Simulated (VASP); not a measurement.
Runs of VASP 6.6.1 on Ce. The structure is that of space group Fm-3m (No. 225), or close to it. The cells are those of the table. 

```tsv
spin	cell	k mesh	smearing	gap on the mesh (eV)	pressure (GPa)
off	a = 3.406 Å, angles 60.0°, 1 atom	11 × 11 × 11	fermi-dirac 0.1 eV	none	-0.3
off	a = 3.450 Å, angles 60.0°, 1 atom	15 × 15 × 15	fermi-dirac 0.1 eV	none	(a)
off	a = 3.406 Å, angles 60.0°, 1 atom	15 × 15 × 15	fermi-dirac 0.1 eV	none	-0.3
collinear, ferromagnetic start	a = 3.388 Å, angles 60.0°, 1 atom	11 × 11 × 11	fermi-dirac 0.05 eV	none	0.2
```

Alike in all rows: task single point; level revPBE; potentials or basis VASP PAW PBE potentials, release 64 (Ce); cutoff (eV) 500.

Q: Estimate the missing entries.

A: (a) -1.4.

Caveats: the PAW data sets were made with another functional, which shifts forces and pressure a little; spin-orbit coupling is left out, which moves the levels of the heavy elements; semilocal functionals describe open f shells poorly, which spoils levels, moments and volumes; the magnetic or orbital state may not be the lowest (at least some runs); the moments typed at the start vanished in this run (at least some runs).

A k mesh can miss the band edges, and the runs leave out spin-orbit coupling on Ce.

A gap of «none» marks levels without a gap at the run's occupations.

Timing: 4 timed runs behind this (revPBE single point) took 29 s to 1.7 min of wall time each, on one MPI rank of Intel Xeon (Emerald Rapids) or Intel Xeon 8481C. Launch command: `mpirun -np 1 vasp_std > vasp.out`. The hosts were shared, so the times are rough.
